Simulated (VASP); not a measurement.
# LaB6 (Pm-3m) in VASP: a series of runs

Runs on LaB6. Level: PBE. Tasks: relaxation of cell and atoms.

Program: VASP 6.6.1. These are calculated values, not measurements. Logs are shortened: lines on timing, memory, paths and dates and some standing lists are left out, and cuts for length are marked.

## 1. The cell of the first run

Symmetry: Pm-3m, No. 221, cubic system. Conventional cell: a = 4.157 Å, b = 4.157 Å, c = 4.157 Å, α = 90.00°, β = 90.00°, γ = 90.00°. Within 4.2 Å of La (site symmetry m-3m) lie 24 B at 3.05 Å and 6 La at 4.16 Å. Within 2.2 Å of B (site symmetry 4mm) lie 5 B at 1.64 to 1.78 Å.

## 2. Relaxation of cell and atoms, PBE

The input, INCAR:

```
PREC = Accurate
ENCUT = 500
EDIFF = 1E-7
ISMEAR = 0
SIGMA = 0.1
LREAL = False
LASPH = True
NELM = 200
ALGO = Normal
ISIF = 3
LWAVE = False
LCHARG = False
GGA = PE
IBRION = 2
NSW = 100
EDIFFG = -0.002
GGA_COMPAT = False
NELMIN = 4
LMAXMIX = 6
```

The input, KPOINTS:

```
Automatic mesh
0
Gamma
  8 8 8
```

The input, POSCAR:

```
LaB6
1.0
    4.1570000000      0.0000000000      0.0000000000
    0.0000000000      4.1570000000      0.0000000000
    0.0000000000      0.0000000000      4.1570000000
La B
1 6
Direct
    0.0000000000      0.0000000000      0.0000000000
    0.1975000000      0.5000000000      0.5000000000
    0.5000000000      0.1975000000      0.5000000000
    0.8025000000      0.5000000000      0.5000000000
    0.5000000000      0.8025000000      0.5000000000
    0.5000000000      0.5000000000      0.1975000000
    0.5000000000      0.5000000000      0.8025000000
```

Potentials or basis: VASP PAW PBE potentials, release 64 (La, B).

Started as:

```
$ cat potpaw_PBE.64/La/POTCAR potpaw_PBE.64/B/POTCAR > POTCAR
$ mpirun -np 1 vasp_std > vasp.out
```

OUTCAR:

```text
PREC = Accurate
   ENCUT = 500
   EDIFF = 1E-7
   ISMEAR = 0
   LREAL = False
   LASPH = True
   NELM = 200
   ISIF = 3
   GGA = PE
   IBRION = 2
   NSW = 100
   EDIFFG = -0.002
   NELMIN = 4

 ion  position               nearest neighbor table
   1  0.000  0.000  0.000-
   2  0.197  0.500  0.500-   4 1.64   3 1.78   5 1.78   6 1.78   7 1.78
   3  0.500  0.197  0.500-   5 1.64   4 1.78   2 1.78   6 1.78   7 1.78
   4  0.803  0.500  0.500-   2 1.64   3 1.78   5 1.78   6 1.78   7 1.78
   5  0.500  0.803  0.500-   3 1.64   2 1.78   4 1.78   6 1.78   7 1.78
   6  0.500  0.500  0.197-   7 1.64   3 1.78   4 1.78   5 1.78   2 1.78
   7  0.500  0.500  0.803-   6 1.64   3 1.78   4 1.78   5 1.78   2 1.78

  LATTYP: Found a simple cubic cell.
 ALAT       =     4.1570000000

  Lattice vectors:

 A1 = (   4.1570000000,   0.0000000000,   0.0000000000)
 A2 = (   0.0000000000,   4.1570000000,   0.0000000000)
 A3 = (   0.0000000000,   0.0000000000,   4.1570000000)

Analysis of symmetry for initial positions (statically):
=====================================================================
 Subroutine PRICEL returns:
 Original cell was already a primitive cell.

 Routine SETGRP: Setting up the symmetry group for a
 simple cubic supercell.

 Subroutine GETGRP returns: Found 48 space group operations
 (whereof 48 operations were pure point group operations)
 out of a pool of 48 trial point group operations.

The static configuration has the point symmetry O_h .

Analysis of symmetry for dynamics (positions and initial velocities):
=====================================================================
 Subroutine PRICEL returns:
 Original cell was already a primitive cell.

 Routine SETGRP: Setting up the symmetry group for a
 simple cubic supercell.

 Subroutine GETGRP returns: Found 48 space group operations
 (whereof 48 operations were pure point group operations)
 out of a pool of 48 trial point group operations.

The dynamic configuration has the point symmetry O_h .

 Subroutine INISYM returns: Found 48 space group operations
 (whereof 48 operations are pure point group operations),
 and found     1 'primitive' translations

----------------------------------------------------------------------------------------

                                     Primitive cell

  volume of cell :      71.8357

  direct lattice vectors                    reciprocal lattice vectors
     4.157000000  0.000000000  0.000000000     0.240558095  0.000000000  0.000000000
     0.000000000  4.157000000  0.000000000     0.000000000  0.240558095  0.000000000
[... 109 lines left out ...]
   EFERMI =   0.00;   METHOD = LEGACY
   ISMEAR =     0;   SIGMA  =   0.10  broadening in eV -4-tet -1-fermi 0-gaus
   EFERMI_NEDOS =   21; number of points for ismear=-14 and -15
   IALGO  =     38    algorithm
   IMIX   =      4    mixing-type and parameters
     AMIX     =   0.40;   BMIX     =  1.00
     AMIX_MAG =   1.60;   BMIX_MAG =  1.00
  volume/ion in A,a.u.               =      10.26        69.25
  Fermi-wavevector in a.u.,A,eV,Ry     =   1.209932  2.286439 19.918037  1.463934
  Thomas-Fermi vector in A             =   2.345494
   LORBIT       =      0    0 simple, 1 ext, 2 COOP (PROOUT), +10 PAW based schemes
   GGA     = PE    functional components
   LHFCALC =     F    Hartree Fock is set to
   AEXX    =    0.0000 exact exchange contribution
   IVDW    =     0    specifies the selected vdW correction
   LEPSILON=     F    determine dielectric tensor
   LRPA    =     F    only Hartree local field effects (RPA)
 conjugate gradient relaxation of ions
 non-spin polarized calculation
 Gauss-broadening in eV      SIGMA  =   0.10
  energy-cutoff  :      500.00
  volume of cell :       71.84
 maximum number of plane-waves:      1856
   NGX = 15   NGY = 15   NGZ = 15

--------------------------------------- Ionic step        1  -------------------------------------------

 number of electron      29.0000001 magnetization

 Free energy of the ion-electron system (eV)
  ---------------------------------------------------
  ext. energy  EPLUGINS =         0.00000000
  ---------------------------------------------------
  free energy    TOTEN  =       -49.03630868 eV

  energy without entropy =      -49.03195342  energy(sigma->0) =      -49.03413105

------------------------ aborting loop because EDIFF is reached ----------------------------------------

  FORCE on cell =-STRESS in cart. coord.  units (eV):
  Direction    XX          YY          ZZ          XY          YZ          ZX
  --------------------------------------------------------------------------------------
  -------------------------------------------------------------------------------------
  Total       -0.3347290     -0.3347290     -0.3347290     -0.0000000      0.0000000     -0.0000000
  in kB       -7.4655850     -7.4655850     -7.4655850     -0.0000000      0.0000000     -0.0000000
  external PRESSURE =      -7.4655850 kB  Pullay stress =       0.0000000 kB
[... 69 lines left out ...]
--------------------------------------- Ionic step        3  -------------------------------------------

 number of electron      29.0000001 magnetization

 Free energy of the ion-electron system (eV)
  ---------------------------------------------------
  ext. energy  EPLUGINS =         0.00000000
  ---------------------------------------------------
  free energy    TOTEN  =       -49.05354418 eV

  energy without entropy =      -49.04975085  energy(sigma->0) =      -49.05164751

 E-fermi :   8.5176     XC(G=0): -11.2621

 val. band max:        8.3944094711   @ k =   0.3750   0.2500   0.1250
 cond. band min:       8.5255603814   @ k =   0.2500   0.2500   0.0000
 fundamental gap:      0.1311509103
 Fermi energy:         8.5176477210

 k-point     1 :       0.0000    0.0000    0.0000
  band No.  band energies     occupation
      1     -24.4926      2.00000
      2      -8.2191      2.00000
      3      -8.2191      2.00000
      4      -8.2191      2.00000
      5      -6.9546      2.00000
      6       0.6703      2.00000
[... 481 lines left out ...]
      5      -6.3230      2.00000
      6      -1.0633      2.00000
[... 10 lines left out ...]
     17      10.4526      0.00000
     18      10.4772      0.00000

 [... further k-points ...]

------------------------ aborting loop because EDIFF is reached ----------------------------------------

  FORCE on cell =-STRESS in cart. coord.  units (eV):
  Direction    XX          YY          ZZ          XY          YZ          ZX
  --------------------------------------------------------------------------------------
  -------------------------------------------------------------------------------------
  Total        0.0099660      0.0099660      0.0099660     -0.0000000     -0.0000000     -0.0000000
  in kB        0.2227756      0.2227756      0.2227756     -0.0000000     -0.0000000     -0.0000000
  external PRESSURE =       0.2227756 kB  Pullay stress =       0.0000000 kB
[... 22 lines left out ...]
  FREE ENERGIE OF THE ION-ELECTRON SYSTEM (eV)
  ---------------------------------------------------
  free  energy   TOTEN  =       -49.0535441770 eV

  energy  without entropy=      -49.0497508463  energy(sigma->0) =      -49.05164751

 reached required accuracy - stopping structural energy minimisation
```

CONTCAR:

```text
LaB6
   1.00000000000000
     4.1538822433091269    0.0000000000000000   -0.0000000000000000
    -0.0000000000000000    4.1538822433091269   -0.0000000000000000
     0.0000000000000000    0.0000000000000000    4.1538822433091269
  La              B
     1     6
Direct
     0.0000000000000000    0.0000000000000000    0.0000000000000000
     0.1997499022522999    0.5000000000000000    0.5000000000000000
     0.5000000000000000    0.1997499022522999    0.5000000000000000
     0.8002500977477002    0.5000000000000000    0.5000000000000000
     0.5000000000000000    0.8002500977477001    0.5000000000000000
     0.5000000000000000    0.5000000000000000    0.1997499022522999
     0.5000000000000000    0.5000000000000000    0.8002500977477002

  0.00000000E+00  0.00000000E+00  0.00000000E+00
  0.00000000E+00  0.00000000E+00  0.00000000E+00
  0.00000000E+00  0.00000000E+00  0.00000000E+00
  0.00000000E+00  0.00000000E+00  0.00000000E+00
  0.00000000E+00  0.00000000E+00  0.00000000E+00
  0.00000000E+00  0.00000000E+00  0.00000000E+00
  0.00000000E+00  0.00000000E+00  0.00000000E+00
```

Wall time 4 min (1 thread of Intel Xeon 8481C, shared host); peak memory 0.21 GiB.

Results:

- Free energy: -49.0535 eV
- Relaxed volume: 10.24 Å³/atom
- Relaxed cell: a = 4.154 Å, b = 4.154 Å, c = 4.154 Å, α = 90.00°, β = 90.00°, γ = 90.00°
- Space group after relaxing (to 0.1 Å): Pm-3m (No. 221)
- Energy gained by relaxing: 2.5 meV/atom
- Ionic steps: 3
- Pressure after relaxing: 0.0 GPa
- Band gap on the k mesh: zero (an odd number of electrons rules out a gap without spin polarisation)

Step by step:
```tsv
step	energy change (eV)	largest force (eV/Å)	pressure (GPa)	volume (Å³)
1	0.0000	0.5992	-0.75	71.84
2	0.0578	1.2469	2.16	71.34
3	-0.0172	0.0016	0.02	71.67
```

Final structure:
```yaml
crystal:
  lattice:
    - [4.15388, 0.00000, 0.00000]
    - [0.00000, 4.15388, 0.00000]
    - [0.00000, 0.00000, 4.15388]
  atoms:
    - { symbol: La, position: [0.00000, 0.00000, 0.00000] }
    - { symbol: B, position: [0.19975, 0.50000, 0.50000] }
    - { symbol: B, position: [0.50000, 0.19975, 0.50000] }
    - { symbol: B, position: [0.80025, 0.50000, 0.50000] }
    - { symbol: B, position: [0.50000, 0.80025, 0.50000] }
    - { symbol: B, position: [0.50000, 0.50000, 0.19975] }
    - { symbol: B, position: [0.50000, 0.50000, 0.80025] }
```

Levels at points of the mesh, in eV from the Fermi level:
```csv
k point,band 10,band 11,band 12,band 13,band 14,band 15,band 16,band 17,band 18
"(0.00, 0.00, 0.00)",-6.90,-6.90,-1.80,-1.80,-1.80,0.27,0.27,0.27,1.57
"(0.50, 0.00, 0.00)",-6.40,-3.39,-3.39,-3.13,-2.41,-1.42,1.52,1.64,1.64
"(0.50, 0.50, 0.00)",-6.10,-4.38,-4.38,-2.82,-2.82,1.08,1.08,1.99,2.02
"(0.50, 0.50, 0.50)",-4.65,-4.65,-2.33,-2.33,-2.33,1.52,1.80,1.80,1.81
```

Caveat: spin-orbit coupling is left out, which moves the levels of the heavy elements; an odd number of electrons without spin polarisation forces a metal; a magnetic or distorted state may lie lower.

## 3. Relaxation of cell and atoms, PBE

The input, INCAR:

```
PREC = Accurate
ENCUT = 500
EDIFF = 1E-7
ISMEAR = -1
SIGMA = 0.15
LREAL = False
LASPH = True
NELM = 200
ALGO = Normal
ISIF = 3
LWAVE = False
LCHARG = False
GGA = PE
IBRION = 2
NSW = 80
EDIFFG = -0.001
GGA_COMPAT = False
NELMIN = 4
LMAXMIX = 6
```

The input, KPOINTS:

```
regular mesh
0
Gamma
  8 8 8
```

The input, POSCAR:

```
LaB6
1.0
    4.1546928020      0.0000000000      0.0000000000
    0.0000000000      4.1546928020      0.0000000000
    0.0000000000      0.0000000000      4.1546928020
La B
1 6
Direct
    0.0000000000      0.0000000000      0.0000000000
    0.1998272933      0.5000000000      0.5000000000
    0.5000000000      0.1998272933      0.5000000000
    0.8001727067      0.5000000000      0.5000000000
    0.5000000000      0.8001727067      0.5000000000
    0.5000000000      0.5000000000      0.1998272933
    0.5000000000      0.5000000000      0.8001727067
```

Potentials or basis: VASP PAW PBE potentials, release 64 (La, B).

Started as:

```
$ cat potpaw_PBE.64/La/POTCAR potpaw_PBE.64/B/POTCAR > POTCAR
$ mpirun -np 1 vasp_std > vasp.out
```

It took 2.5 min on 1 thread of Intel Xeon (Emerald Rapids), shared host; peak memory 0.21 GiB.

It converged, with:

| Quantity | Value |
| --- | --- |
| Free energy | -49.0814 eV |
| Relaxed volume | 10.25 Å³/atom |
| Relaxed cell | a = 4.155 Å, b = 4.155 Å, c = 4.155 Å, α = 90.00°, β = 90.00°, γ = 90.00° |
| Space group after relaxing (to 0.1 Å) | Pm-3m (No. 221) |
| Energy gained by relaxing | 0.0 meV/atom |
| Ionic steps | 3 |
| Pressure after relaxing | 0.0 GPa |
| Band gap on the k mesh | zero (an odd number of electrons rules out a gap without spin polarisation) |

Final structure:
```
La B
1.0
     4.15484    0.00000    0.00000
     0.00000    4.15484    0.00000
     0.00000    0.00000    4.15484
La B
1 6
Direct
  0.00000 0.00000 0.00000
  0.19977 0.50000 0.50000
  0.50000 0.19977 0.50000
  0.80023 0.50000 0.50000
  0.50000 0.80023 0.50000
  0.50000 0.50000 0.19977
  0.50000 0.50000 0.80023
```

Levels at points of the mesh, in eV from the Fermi level:
```
           k point  band 12  band 13  band 14  band 15  band 16  band 17
(0.00, 0.00, 0.00)    -1.82    -1.82    -1.82     0.26     0.26     0.26
(0.50, 0.00, 0.00)    -3.41    -3.15    -2.43    -1.44     1.51     1.61
(0.50, 0.50, 0.00)    -4.40    -2.84    -2.84     1.07     1.07     1.99
(0.50, 0.50, 0.50)    -2.35    -2.35    -2.35     1.51     1.80     1.80
```

Caveat: spin-orbit coupling is left out, which moves the levels of the heavy elements; an odd number of electrons without spin polarisation forces a metal; a magnetic or distorted state may lie lower.

The gap in the log of VASP goes by the Fermi energy; the results here count the filled bands.